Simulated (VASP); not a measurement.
The system is Ga14SiN16 (a cell with a defect).

```
Si Ga N
1.0
     6.43724    0.00000    0.00000
    -3.21862    5.57482    0.00000
     0.00000    0.00000   10.48707
Si Ga N
1 14 16
Direct
  0.32937 0.16479 0.25371
  0.17470 0.33519 0.49792
  0.34562 0.17153 0.74451
  0.16851 0.33320 0.99818
  0.33711 0.66725 0.25121
  0.16621 0.84450 0.49554
  0.33300 0.66668 0.74934
  0.16821 0.83897 0.99926
  0.82898 0.15465 0.25229
  0.83951 0.16922 0.74575
  0.66480 0.33231 0.99695
  0.82601 0.66078 0.25423
  0.64907 0.82241 0.50668
  0.83898 0.66616 0.74662
  0.66601 0.83300 0.99732
  0.31606 0.16410 0.41707
  0.17697 0.32245 0.19047
  0.33399 0.16842 0.93722
  0.17406 0.33471 0.68663
  0.32433 0.66603 0.43761
  0.17873 0.85427 0.19200
  0.33088 0.66710 0.93995
  0.17241 0.83879 0.68593
  0.84828 0.13727 0.43544
  0.64232 0.31507 0.19314
  0.83562 0.16761 0.94089
  0.67779 0.33712 0.70040
  0.83446 0.69336 0.43561
  0.66395 0.82723 0.18555
  0.83589 0.66803 0.94133
  0.66719 0.83212 0.69266
```

Base run:

| Quantity | Value |
| --- | --- |
| Program | VASP 6.6.1 |
| Functional | PBE |
| Potentials or basis | VASP PAW PBE potentials, release 64 (Si, Ga_d, N) |
| Cutoff | 520 eV |
| k mesh | 2 × 2 × 2, shifted |
| Occupations | fermi-dirac, width 0.01 eV |
| Spin | no spin polarisation |

Its results: band gap on the k mesh 0.10 eV; pressure -2.0 GPa; largest force 0.416 eV/Å.

**Question.** The run is repeated on the same cell with these changes: k mesh from 2 × 2 × 2, shifted to 1 × 1 × 1, shifted; further incar settings from LREAL = Auto; ALGO = Normal; EDIFF = 1e-06; NBANDS = 154; ISYM = -1 to LREAL = Auto; ALGO = Normal; EDIFF = 1e-07; NBANDS = 154. What comes out?

**Answer.** Band gap on the k mesh 0.08 eV; pressure -2.7 GPa; largest force 0.296 eV/Å.

Caveats: some runs use coarse meshes.

A k mesh can miss the band edges.

Run times: of two timed runs behind this (PBE single point; inputs of 31 atoms), the shorter took 13 min of wall time and the longer 19 min, on one MPI rank of AMD EPYC 7R13 (Zen 3) or AMD EPYC 7R43 (Zen 3). Launch command: `mpirun -np 1 vasp_std > vasp.out`. The hosts were shared, so the times are rough.
